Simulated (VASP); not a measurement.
Here is a VASP 6.6.1 calculation.

Contents of INCAR:

```
ALGO = Normal
EDIFF = 1E-8
ENCUT = 600
GGA = PS
GGA_COMPAT = False
IBRION = 8
ISIF = 2
ISMEAR = -1
LASPH = True
LCHARG = False
LREAL = False
LWAVE = False
NELM = 120
NSW = 1
PREC = Accurate
SIGMA = 0.1
```

Contents of KPOINTS:

```
k-points
0
Gamma
  10 10 10
```

POSCAR

```
MgPd
1.0
    3.1217740755      0.0000000000      0.0000000000
    0.0000000000      3.1217740755      0.0000000000
    0.0000000000      0.0000000000      3.1217740755
Mg Pd
1 1
Direct
    0.0000000000      0.0000000000      0.0000000000
    0.5000000000      0.5000000000      0.5000000000
```

Potentials or basis: VASP PAW PBE potentials, release 64 (Mg, Pd).

The run is started by

```bash
$ cat potpaw_PBE.64/Mg/POTCAR potpaw_PBE.64/Pd/POTCAR > POTCAR
$ mpirun -np 1 vasp_std > vasp.out
```

Q: What does it give for the highest phonon frequency at Γ?

A: 259 cm⁻¹.

Phonon frequencies in cm⁻¹ (negative: imaginary):
```csv
q point,frequencies
"(0.000, 0.000, 0.000)",0 0 0 259 259 259
```

Caveat: the cell stands under pressure or tension, which shifts response properties.

Timing: the PBEsol phonon run behind this needed 3 min of wall time on one MPI rank of Intel Xeon 8481C. The host was shared with other jobs, which can slow a run.
